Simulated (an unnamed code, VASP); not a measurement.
## GdRh: VASP beside the unnamed code

Contents of INCAR:

```
PREC = Accurate
ENCUT = 520
EDIFF = 1E-8
ISMEAR = -1
SIGMA = 0.03
LREAL = F
LASPH = T
NELM = 150
ALGO = Normal
ISIF = 2
LWAVE = F
LCHARG = F
ISPIN = 2
MAGMOM = 7 0
LORBIT = 11
LMAXMIX = 6
GGA = PS
LEFG = T
NBANDS = 28
```

The input KPOINTS:

```
regular mesh
0
Gamma
  10 10 10
```

File POSCAR:

```
GdRh
1.0
    3.3895016498      0.0000000000      0.0000000000
    0.0000000000      3.3895016498      0.0000000000
    0.0000000000      0.0000000000      3.3895016498
Gd Rh
1 1
Direct
    0.0000000000      0.0000000000      0.0000000000
    0.5000000000      0.5000000000      0.5000000000
```

Input for the unnamed code:

```yaml
crystal:
  lattice:
    - [3.3895016498, 0.0, 0.0]
    - [0.0, 3.3895016498, 0.0]
    - [0.0, 0.0, 3.3895016498]
  atoms:
    - { symbol: Gd, position: [0.0, 0.0, 0.0], spin: 7.0 }
    - { symbol: Rh, position: [0.5, 0.5, 0.5] }
magnetization:
  spin_polarized: true
kpoints:
  mp_grid: { grid: [10, 10, 10] }
scf:
  occupations: { method: fermi_dirac, width: 0.03 }
hamiltonian:
  xc: pbesol
  pseudopotentials: { kind: all_electron, datasets: crystal }
output:
  forces: true
  stress: true
  eigenvalues: true
  efg: { contact_densities: true }
```

Alike in both runs: task electric field gradients; functional PBEsol; k mesh 10 × 10 × 10; occupations fermi-dirac, width 0.03 eV; collinear spin.

|  | VASP | unnamed code |
| --- | --- | --- |
| version | VASP 6.6.1 | unnamed code |
| potentials or method | VASP PAW PBE potentials, release 64 (Gd, Rh_pv), cutoff 520 eV | all-electron PAW with datasets made for the crystal, scalar-relativistic |

```csv
,VASP,unnamed code,unnamed code less VASP
pressure (GPa),1.7,1.6,-0.11
net moment per atom (μB),3.50,3.50,-0.001
size of the moment on the site where the two differ most (μB),6.81,6.95,+0.138
```

VASP's potentials were made for PBE, not for PBEsol. Site moments also hang on the region over which each program counts them. The unnamed code ran all-electron here, and VASP with PAW potentials.

Neither program's run includes spin-orbit coupling.
